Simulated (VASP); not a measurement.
Ir: single point with PBE

Ir:

```xyz
2
Lattice="0.0000 2.7839 2.7839 2.7839 0.0000 2.7839 2.7839 2.7839 0.0000" Properties=species:S:1:pos:R:3 pbc="T T T"
Ir    0.0000    0.0000    0.0000
Ir    1.3919    1.3919    1.3919
```

This isn't the form of Ir at room conditions, which is fcc.

```
Program                : VASP 6.6.1
Task                   : single point
Functional             : PBE
Potentials or basis    : VASP PAW PBE potentials, release 64 (Ir)
Cutoff                 : 520 eV
k mesh                 : 12 × 12 × 12
Occupations            : fermi-dirac, width 0.05 eV
Spin                   : no spin polarisation
Dipole correction      : no
Further INCAR settings : ALGO = Normal; EDIFF = 1e-06; NBANDS = 16
```

| Quantity | Value |
| --- | --- |
| Pressure | -0.4 GPa |
| Band gap on the k mesh | zero (bands 9 and 10 overlap by 1.50 eV) |

Levels at points of the mesh, in eV from the Fermi level:
| k point | band 7 | band 8 | band 9 | band 10 | band 11 | band 12 |
| --- | --- | --- | --- | --- | --- | --- |
| (0.00, 0.00, 0.00) | -1.74 | -1.74 | -1.74 | 0.77 | 0.77 | 10.85 |
| (0.50, 0.00, 0.00) | -1.92 | -1.00 | -1.00 | 0.24 | 0.24 | 1.44 |
| (0.50, 0.50, 0.00) | -2.45 | -2.45 | 0.57 | 0.57 | 1.95 | 1.95 |

Wall time 72 s on 1 thread of Intel Xeon 8259CL, on a shared host, peak memory 0.2 GiB.

Caveat: spin-orbit coupling is left out, which moves the levels of the heavy elements.
